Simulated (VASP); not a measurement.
Crystal: Al6N.

```
CELL_PARAMETERS angstrom
-3.26072 3.26072 3.26072
3.26072 -3.26072 3.26072
3.26072 3.26072 -3.26072
ATOMIC_POSITIONS crystal
Al 0.71067 0.71067 0.00000
Al 0.28933 0.28933 0.00000
Al 0.00000 0.28933 0.28933
Al 0.00000 0.71067 0.71067
Al 0.71067 0.00000 0.71067
Al 0.28933 0.00000 0.28933
N 0.00000 0.00000 0.00000
```

The cell was generated, and may not be a known phase.

* Program: VASP 6.6.1
* Task: relaxation of cell and atoms
* Functional: PBE
* Potentials or basis: VASP PAW PBE potentials, release 64 (Al, N)
* Cutoff: 600 eV
* k mesh: 4 × 4 × 4
* Occupations: gaussian, width 0.2 eV
* Spin: no spin polarisation

At the start: pressure 6.3 GPa; volume 19.81 Å³/atom.

Where does the relaxation end?

Over 7 steps the energy falls by 229.0 meV/atom and the volume is 19.35 Å³/atom (-2.3 %); space group Im-3m (No. 229, to 0.1 Å) before and after.

The path:
| step | energy change (eV) | largest force (eV/Å) | pressure (GPa) | volume (Å³) |
| --- | --- | --- | --- | --- |
| 1 | 0.0000 | 3.3533 | 6.30 | 138.68 |
| 2 | -1.1668 | 0.5096 | -5.97 | 154.91 |
| 3 | -1.3311 | 0.3858 | -4.08 | 150.33 |
| 4 | -1.5608 | 0.0765 | -2.25 | 140.95 |
| 5 | -1.5824 | 0.3244 | -1.29 | 137.78 |
| 6 | -1.5993 | 0.1751 | 0.42 | 134.49 |
| 7 | -1.6029 | 0.0243 | -0.11 | 135.43 |

Final structure:
```
Al N
1.0
    -3.23511    3.23511    3.23511
     3.23511   -3.23511    3.23511
     3.23511    3.23511   -3.23511
Al N
6 1
Direct
  0.68732 0.68732 0.00000
  0.31268 0.31268 0.00000
  0.00000 0.31268 0.31268
  0.00000 0.68732 0.68732
  0.68732 0.00000 0.68732
  0.31268 0.00000 0.31268
  0.00000 0.00000 0.00000
```

Timing: the PBE cell relaxation behind this (7 atoms in its input) needed 4.1 min of wall time on one MPI rank of Intel Xeon (Emerald Rapids). Command: `mpirun -np 1 vasp_std > vasp.out`. The host was shared with other jobs, which can slow a run.
